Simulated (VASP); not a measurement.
Write the native input for VASP 6.6.1 that does the following.

* Task: electric field gradients
* Functional: PBE
* Potentials or basis: VASP PAW PBE potentials, release 64 (Na_pv)
* Cutoff: 520 eV
* k mesh: 12 × 12 × 12
* Occupations: fermi-dirac, width 0.05 eV
* Spin: no spin polarisation
* Dipole correction: no
* Further INCAR settings: ALGO = Normal; EDIFF = 1e-08; NBANDS = 10

The structure of Na lies in POSCAR:

```
Na
1.0
   -2.1386750000      2.1386750000      2.1175000000
    2.1386750000     -2.1386750000      2.1175000000
    2.1386750000      2.1386750000     -2.1175000000
Na
1
Direct
    0.0000000000      0.0000000000      0.0000000000
```

This cell differs from its parent crystal: equal xx and yy strain of +1 %.

These files were run (other wordings do the same):

INCAR

```
SYSTEM = Na
PREC = Accurate
ENCUT = 520
EDIFF = 1E-8
ISMEAR = -1
SIGMA = 0.05
LREAL = .FALSE.
LASPH = .TRUE.
NELM = 100
ALGO = Normal
ISIF = 2
LWAVE = .FALSE.
LCHARG = .FALSE.
GGA = PE
LEFG = .TRUE.
NBANDS = 10
```

KPOINTS

```
regular mesh
0
G
  12 12 12
  0 0 0
```

Potentials or basis: VASP PAW PBE potentials, release 64 (Na_pv).

The run is started by

```console
$ cat potpaw_PBE.64/Na_pv/POTCAR > POTCAR
$ mpirun -np 1 vasp_std > vasp.out
```

Results of the run:

```yaml
Pressure: -0.3 GPa
Band_gap_on_the_k_mesh: zero (an odd number of electrons rules out a gap without spin polarisation)
Largest_electric_field_gradient_by_atom: Na +0.06 V/Å²
```

Caveat: the cell differs from its parent crystal (equal xx and yy strain of +1 %); without QUAD_EFG the Cq values of the log hold for a quadrupole moment of 1 mb, not for the nuclei.

Run time: 31 s on 1 thread of Intel(R) Xeon(R) Platinum 8488C (Sapphire Rapids) (shared host), peak memory 0.18 GiB.
